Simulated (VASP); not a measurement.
# BaTiO3 (P1) in VASP: further runs

The runs below take BaTiO3 through single point, with r2SCAN, PBE.

All numbers are computed with VASP 6.6.1; they aren't measurements. Logs are shortened: lines on timing, memory, paths and dates and some standing lists are left out, and cuts for length are marked.

## Step 1: The cell of the first run

The typed cell holds 10 atoms: a = 3.803 Å, b = 4.131 Å, c = 7.975 Å, α = 89.10°, β = 88.33°, γ = 89.36°.

## Step 2: Single point, r2SCAN

POSCAR reads:

```
BaTiO3
1.0
   -3.8026815600     -0.0565824300     -0.0218151200
   -0.0219143800     -0.0316798600     -4.1303348800
   -0.1131648500     -7.9735119900     -0.0630727200
Ba Ti O
2 2 6
Direct
    0.0448632200      0.9091655200      0.4951147700
    0.0081490700      0.9218096000      0.0244139700
    0.4571922900      0.5205716900      0.2053866900
    0.5023170900      0.4706432600      0.7622527500
    0.4814408900      0.0399323300      0.2403903200
    0.4562898900      0.0729788900      0.6935651600
    0.5380255000      0.5405856500      0.4498035800
    0.5290554000      0.5579957200      0.0305001400
    0.9820232500      0.4573982800      0.2603804500
    0.0006434100      0.5089190600      0.8381921600
```

INCAR.step1 reads:

```
SYSTEM = BaTiO3
PREC = Accurate
ENCUT = 520
ISMEAR = -1
SIGMA = 0.05
LREAL = .False.
LASPH = .True.
NELM = 100
NBANDS = 51
GGA = PE
ALGO = Normal
EDIFF = 1E-4
LWAVE = .True.
LCHARG = .False.
```

INCAR.step2 reads:

```
SYSTEM = BaTiO3
PREC = Accurate
ENCUT = 520
EDIFF = 1E-7
ISMEAR = -1
SIGMA = 0.05
LREAL = .False.
LASPH = .True.
NELM = 100
ALGO = Normal
ISIF = 2
LWAVE = .False.
LCHARG = .False.
METAGGA = R2SCAN
LMIXTAU = .True.
NBANDS = 51
ISTART = 1
```

KPOINTS reads:

```
regular mesh
0
Gamma
  7 7 4
  0 0 0
```

Potentials or basis: VASP PAW PBE potentials, release 64 (Ba_sv, Ti_sv, O).

Launch:

```
> cat potpaw_PBE.64/Ba_sv/POTCAR potpaw_PBE.64/Ti_sv/POTCAR potpaw_PBE.64/O/POTCAR > POTCAR
> cp INCAR.step1 INCAR
> mpirun -np 1 vasp_std > vasp.out
> cp INCAR.step2 INCAR
> mpirun -np 1 vasp_std > vasp.out
```

OUTCAR:

```text
SYSTEM = BaTiO3
   PREC = Accurate
   ENCUT = 520
   EDIFF = 1E-7
   ISMEAR = -1
   LREAL = .False.
   LASPH = .True.
   NELM = 100
   ISIF = 2
   METAGGA = R2SCAN
   ISTART = 1

 ion  position               nearest neighbor table
   1  0.045  0.909  0.495-   6 2.37   7 2.42   7 2.51   5 2.64   9 2.68   6 2.79   9 2.93   5 3.03
                            10 3.18   3 3.20   7 3.24   7 3.25   4 3.30   4 3.43   4 3.66   3 3.66
   2  0.008  0.922  0.024-  10 2.28   8 2.37   8 2.47   5 2.58   5 2.65   9 2.67   3 2.78  10 2.82
                             9 2.93   3 3.01   6 3.16   8 3.18   8 3.31   4 3.35   3 3.39   4 3.46
   3  0.457  0.521  0.205-   8 1.42   9 1.87   7 1.99   5 2.00   9 2.07   5 2.17   2 2.78   2 3.01
                             1 3.20   2 3.39   2 3.52   1 3.66   1 3.72
   4  0.502  0.471  0.762-   6 1.75  10 1.99  10 2.01   8 2.18   1 3.30   2 3.35   1 3.43   2 3.46
                             2 3.57   2 3.63   1 3.66   1 3.74
   5  0.481  0.040  0.240-   3 2.00   3 2.17   2 2.58   1 2.64   2 2.65   1 3.03
   6  0.456  0.073  0.694-   4 1.75   1 2.37   1 2.79   2 3.16
   7  0.538  0.541  0.450-   3 1.99   1 2.42   1 2.51   1 3.24   1 3.25
   8  0.529  0.558  0.031-   3 1.42   4 2.18   2 2.37   2 2.47   2 3.18   2 3.31
   9  0.982  0.457  0.260-   3 1.87   3 2.07   2 2.67   1 2.68   2 2.93   1 2.93
  10  0.001  0.509  0.838-   4 1.99   4 2.01   2 2.28   2 2.82   1 3.18

  LATTYP: Found a triclinic cell.
 ALAT       =     3.8031650658
 B/A-ratio  =     1.4681024078
 C/A-ratio  =     2.0968231186
 COS(alpha) =     0.0082486583
 COS(beta)  =     0.0291100464
 COS(gamma) =     0.6728993595

  Lattice vectors:

 A1 = (   3.8026815600,   0.0565824300,   0.0218151200)
 A2 = (   3.7807671800,   0.0249025700,  -4.1085197600)
 A3 = (   0.1131648500,   7.9735119900,   0.0630727200)

Analysis of symmetry for initial positions (statically):
=====================================================================
 Subroutine PRICEL returns:
 Original cell was already a primitive cell.

 Routine SETGRP: Setting up the symmetry group for a
 triclinic supercell.

 Subroutine GETGRP returns: Found  1 space group operations
 (whereof  1 operations were pure point group operations)
 out of a pool of  2 trial point group operations.

The static configuration has the point symmetry C_1 .

Analysis of symmetry for dynamics (positions and initial velocities):
=====================================================================
 Subroutine PRICEL returns:
 Original cell was already a primitive cell.

 Routine SETGRP: Setting up the symmetry group for a
 triclinic supercell.

 Subroutine GETGRP returns: Found  1 space group operations
 (whereof  1 operations were pure point group operations)
 out of a pool of  2 trial point group operations.

The dynamic configuration has the point symmetry C_1 .

 Subroutine INISYM returns: Found  1 space group operations
 (whereof  1 operations are pure point group operations),
 and found     1 'primitive' translations

----------------------------------------------------------------------------------------

                                     Primitive cell

  volume of cell :     125.1971

  direct lattice vectors                    reciprocal lattice vectors
    -3.802681560 -0.056582430 -0.021815120    -0.263035552  0.003722344  0.001367041
    -0.021914380 -0.031679860 -4.130334880     0.001360849  0.001896025 -0.242132882
    -0.113164850 -7.973511990 -0.063072720     0.001861172 -0.125449198  0.000952326

  length of vectors
     3.803165066  4.130514505  7.974564434     0.263065441  0.242144129  0.125466618

  position of ions in fractional coordinates (direct lattice)
     0.044863220  0.909165520  0.495114770
     0.008149070  0.921809600  0.024413970
     0.457192290  0.520571690  0.205386690
     0.502317090  0.470643260  0.762252750
     0.481440890  0.039932330  0.240390320
     0.456289890  0.072978890  0.693565160
     0.538025500  0.540585650  0.449803580
     0.529055400  0.557995720  0.030500140
     0.982023250  0.457398280  0.260380450
     0.000643410  0.508919060  0.838192160

  ion indices of the primitive-cell ions
   primitive index   ion index
                 1           1
                 2           2
                 3           3
                 4           4
                 5           5
                 6           6
                 7           7
                 8           8
                 9           9
                10          10

----------------------------------------------------------------------------------------

 KPOINTS: regular mesh

Automatic generation of k-mesh.
 Grid dimensions read from file:
 generate k-points for:    7    7    4

 Generating k-lattice:

  Cartesian coordinates                     Fractional coordinates (reciprocal lattice)
    -0.037576507  0.000531763  0.000195292     0.142857143  0.000000000  0.000000000
     0.000194407  0.000270861 -0.034590412    -0.000000000  0.142857143  0.000000000
     0.000465293 -0.031362300  0.000238082     0.000000000  0.000000000  0.250000000

  Length of vectors
     0.037580777  0.034592018  0.031366654

  Shift w.r.t. Gamma in fractional coordinates (k-lattice)
     0.000000000  0.000000000  0.000000000

 Subroutine IBZKPT returns following result:
 ===========================================

 Found     99 irreducible k-points:

 Following reciprocal coordinates:
            Coordinates               Weight
  0.000000  0.000000  0.000000      1.000000
  0.142857  0.000000 -0.000000      2.000000
  0.285714 -0.000000  0.000000      2.000000
  0.428571 -0.000000 -0.000000      2.000000
 -0.000000  0.142857 -0.000000      2.000000
  0.142857  0.142857 -0.000000      2.000000
[... 16 lines left out ...]
 -0.428571  0.428571  0.000000      2.000000
 -0.285714  0.428571  0.000000      2.000000
 [... further k-points ...]
   k-points           NKPTS =     99   k-points in BZ     NKDIM =     99   number of bands    NBANDS=     51
   number of dos      NEDOS =    301   number of ions     NIONS =     10
   total plane-waves  NPLWV =  53760
   dimension x,y,z NGX =    28 NGY =   32 NGZ =   60
   dimension x,y,z NGXF=    56 NGYF=   64 NGZF=  120
   ions per type =               2   2   6
   NGX,Y,Z   is equivalent  to a cutoff of  12.24, 12.88, 12.51 a.u.
   NGXF,Y,Z  is equivalent  to a cutoff of  24.48, 25.76, 25.02 a.u.
 SYSTEM =  BaTiO3
   PREC   = accura    normal or accurate (medium, high low for compatibility)
   ISTART =      1    job   : 0-new  1-cont  2-samecut
   ICHARG =      0    charge: 1-file 2-atom 10-const
   ISPIN  =      1    spin polarized calculation?
   LNONCOLLINEAR =      F non collinear calculations
   LSORBIT =      F    spin-orbit coupling
   LASPH  =      T    aspherical Exc in radial PAW
   ENCUT  =  520.0 eV  38.22 Ry    6.18 a.u.   7.07  7.68 14.83*2*pi/ulx,y,z
   NELM   =    100;   NELMIN=  2; NELMDL=  0     # of ELM steps
   EDIFF  = 0.1E-06   stopping-criterion for ELM
   LREAL  =      F    real-space projection
   EDIFFG = 0.1E-05   stopping-criterion for IOM
   NSW    =      0    number of steps for IOM
   IBRION =     -1    ionic relax: 0-MD 1-quasi-New 2-CG
   NFREE  =      0    steps in history (QN), initial steepest desc. (CG)
   ISIF   =      2    stress and relaxation
   ISYM   =      2    0-nonsym 1-usesym 2-fastsym
   POTIM  = 0.5000    time-step for ionic-motion
   TEBEG  =    0.0;   TEEND  =   0.0 temperature during run
   PSTRESS=    0.0 pullay stress
   NELECT =      80.0000    total number of electrons
   NUPDOWN=      -1.0000    fix difference up-down
   EMIN   =  10.00;   EMAX   =-10.00  energy-range for DOS
   EFERMI =   0.00;   METHOD = LEGACY
   ISMEAR =    -1;   SIGMA  =   0.05  broadening in eV -4-tet -1-fermi 0-gaus
   EFERMI_NEDOS =   21; number of points for ismear=-14 and -15
   IALGO  =     38    algorithm
   IMIX   =      4    mixing-type and parameters
     AMIX     =   0.40;   BMIX     =  1.00
     AMIX_MAG =   1.60;   BMIX_MAG =  1.00
  volume/ion in A,a.u.               =      12.52        84.49
  Fermi-wavevector in a.u.,A,eV,Ry     =   1.410068  2.664643 27.052360  1.988292
  Thomas-Fermi vector in A             =   2.532060
   LORBIT       =      0    0 simple, 1 ext, 2 COOP (PROOUT), +10 PAW based schemes
   METAGGA = R2SCAN    functional components
   LHFCALC =     F    Hartree Fock is set to
   AEXX    =    0.0000 exact exchange contribution
   IVDW    =     0    specifies the selected vdW correction
   LEPSILON=     F    determine dielectric tensor
   LRPA    =     F    only Hartree local field effects (RPA)
 non-spin polarized calculation
  energy-cutoff  :      520.00
  volume of cell :      125.20
 maximum number of plane-waves:      3398
   NGX = 15   NGY = 15   NGZ = 29

 number of electron      79.9999992 magnetization

 Free energy of the ion-electron system (eV)
  ---------------------------------------------------
  ext. energy  EPLUGINS =         0.00000000
  ---------------------------------------------------
  free energy    TOTEN  =      -136.99321438 eV

  energy without entropy =     -136.99274180  energy(sigma->0) =     -136.99297809

 E-fermi :   5.2566     XC(G=0): -11.9367

 val. band max:        4.9956295469   @ k =   0.4286   0.4286   0.5000
 cond. band min:       5.4695819564   @ k =   0.0000   0.0000   0.5000
 fundamental gap:      0.4739524095
 Fermi energy:         5.2565536349

 k-point     1 :       0.0000    0.0000    0.0000
  band No.  band energies     occupation
      1     -55.8551      2.00000
      2     -53.5465      2.00000
      3     -31.2173      2.00000
      4     -31.0320      2.00000
      5     -30.9872      2.00000
      6     -30.6140      2.00000
[... 43 lines left out ...]
     50      10.2756      0.00000
     51      10.3345      0.00000

 k-point     2 :       0.1429    0.0000   -0.0000
  band No.  band energies     occupation
      1     -55.8547      2.00000
      2     -53.5460      2.00000
      3     -31.2168      2.00000
      4     -31.0349      2.00000
      5     -30.9977      2.00000
      6     -30.6124      2.00000
[... 43 lines left out ...]
     50      10.4413      0.00000
     51      10.5634      0.00000

 k-point     3 :       0.2857   -0.0000    0.0000
  band No.  band energies     occupation
      1     -55.8538      2.00000
      2     -53.5449      2.00000
      3     -31.2158      2.00000
      4     -31.0515      2.00000
      5     -31.0109      2.00000
      6     -30.6089      2.00000
[... 43 lines left out ...]
     50      10.7297      0.00000
     51      10.9636      0.00000
[... 1027 lines left out ...]
 k-point    23 :      -0.4286    0.4286    0.0000
  band No.  band energies     occupation
      1     -55.8525      2.00000
      2     -53.5432      2.00000
      3     -31.2410      2.00000
      4     -31.0712      2.00000
      5     -31.0118      2.00000
      6     -30.6044      2.00000
[... 43 lines left out ...]
     50      11.3820      0.00000
     51      11.6467      0.00000

 k-point    24 :      -0.2857    0.4286    0.0000
  band No.  band energies     occupation
      1     -55.8532      2.00000
      2     -53.5441      2.00000
      3     -31.2421      2.00000
      4     -31.0502      2.00000
      5     -31.0092      2.00000
      6     -30.6070      2.00000
[... 43 lines left out ...]
     50      11.3114      0.00000
     51      11.5409      0.00000

 [... further k-points ...]

------------------------ aborting loop because EDIFF is reached ----------------------------------------

  FORCE on cell =-STRESS in cart. coord.  units (eV):
  Direction    XX          YY          ZZ          XY          YZ          ZX
  --------------------------------------------------------------------------------------
  -------------------------------------------------------------------------------------
  Total       25.3319247     49.9471603     16.5060100     -6.5844985     -0.2898222     -1.0683337
  in kB      324.1788343    639.1860228    211.2314452    -84.2634369     -3.7089255    -13.6717276
  external PRESSURE =     391.5321008 kB  Pullay stress =       0.0000000 kB

 VOLUME and BASIS-vectors are now :
 -----------------------------------------------------------------------------
  energy-cutoff  :      520.00
  volume of cell :      125.20
      direct lattice vectors                 reciprocal lattice vectors
    -3.802681560 -0.056582430 -0.021815120    -0.263035552  0.003722344  0.001367041
    -0.021914380 -0.031679860 -4.130334880     0.001360849  0.001896025 -0.242132882
    -0.113164850 -7.973511990 -0.063072720     0.001861172 -0.125449198  0.000952326

 POSITION                                       TOTAL-FORCE (eV/Angst)
 -----------------------------------------------------------------------------------
     -0.24655     -3.97914     -3.78736         2.348738      2.439841     -2.238731
     -0.05395     -0.22433     -3.80910         0.621872     -0.499959     -6.760887
     -1.77321     -1.68001     -2.17306         2.602458    -29.577665      5.385485
     -2.00673     -6.12116     -2.00295        -0.099354      2.181852      0.480501
     -1.85885     -1.94526     -0.19060        -0.214526      1.537279      1.779708
     -1.81521     -5.55828     -0.35513        -1.947198     -3.725477      0.165268
     -2.10869     -3.63408     -2.27291         0.367809     -5.771167      0.857971
     -2.02751     -0.29081     -2.31817        -2.762690     26.792935     -0.688549
     -3.77381     -2.14620     -1.92705        -0.452055      2.366497     -0.912918
     -0.10845     -6.69949     -2.15489        -0.465054      4.255864      1.932152
 -----------------------------------------------------------------------------------
    total drift:                               -0.001111      0.004566      0.007660

  FREE ENERGIE OF THE ION-ELECTRON SYSTEM (eV)
  ---------------------------------------------------
  free  energy   TOTEN  =      -136.9932143770 eV

  energy  without entropy=     -136.9927418044  energy(sigma->0) =     -136.99297809
```

Run time: 28 min. Hardware: 1 thread of Intel Xeon Platinum 8488C (Sapphire Rapids), shared host; peak memory 0.6 GiB.

What came out:

| Property | Result |
| --- | --- |
| Free energy | -136.9932 eV |
| Pressure | 39.2 GPa |
| Largest force | 30.176 eV/Å |
| Band gap on the k mesh | 0.47 eV (least direct gap 0.59 eV) |

Forces in eV/Å, atoms in the order of the input:
```
Ba    2.349   2.440  -2.239
Ba    0.622  -0.500  -6.761
Ti    2.602 -29.578   5.385
Ti   -0.099   2.182   0.481
O    -0.215   1.537   1.780
O    -1.947  -3.725   0.165
O     0.368  -5.771   0.858
O    -2.763  26.793  -0.689
O    -0.452   2.366  -0.913
O    -0.465   4.256   1.932
```

Caveat: atoms lie so close that the PAW spheres overlap strongly, which falsifies energies and pressures; the stress differs along the axes, from 21 to 64 GPa; the PAW data sets were made with another functional, which shifts forces and pressure a little; spin-orbit coupling is left out, which moves the levels of the heavy elements.

(Continued in part 2 of 2.)
